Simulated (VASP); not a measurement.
Crystal: Li2O.

```
CELL_PARAMETERS angstrom
0.00000 2.32685 2.32685
2.32685 0.00000 2.32685
2.32685 2.32685 0.00000
ATOMIC_POSITIONS crystal
O 0.00000 0.00000 0.00000
Li 0.25000 0.25000 0.25000
Li 0.75000 0.75000 0.75000
```

- Program: VASP 6.6.1
- Task: relaxation of cell and atoms
- Functional: PBE
- Dispersion: D4
- Potentials or basis: VASP PAW PBE potentials, release 64 (O, Li_sv)
- Cutoff: 750 eV
- k mesh: 10 × 10 × 10
- Occupations: fermi-dirac, width 0.05 eV
- Spin: no spin polarisation

At the start: pressure -3.4 GPa; volume 8.40 Å³/atom.

How do energy, volume and symmetry change on relaxing?

Over 3 steps the energy falls by 3.8 meV/atom and the volume is 8.05 Å³/atom (-4.1 %); space group Fm-3m (No. 225, to 0.05 Å).

The path:
```
step  energy change (eV)  largest force (eV/Å)  pressure (GPa)  volume (Å³)
   1              0.0000                0.0000           -3.38        25.20
   2             -0.0096                0.0000           -1.39        24.56
   3             -0.0113                0.0000            0.00        24.16
```

Final structure:
```
CELL_PARAMETERS angstrom
0.00000 2.29435 2.29435
2.29435 0.00000 2.29435
2.29435 2.29435 0.00000
ATOMIC_POSITIONS crystal
O 0.00000 0.00000 0.00000
Li 0.25000 0.25000 0.25000
Li 0.75000 0.75000 0.75000
```

The PBE+D4 cell relaxation behind this (3 atoms in its input) took 42 s (wall time) on one MPI rank of Intel Xeon 6975P-C. Launch command: `mpirun -np 1 vasp_std > vasp.out`. The host was shared with other jobs.
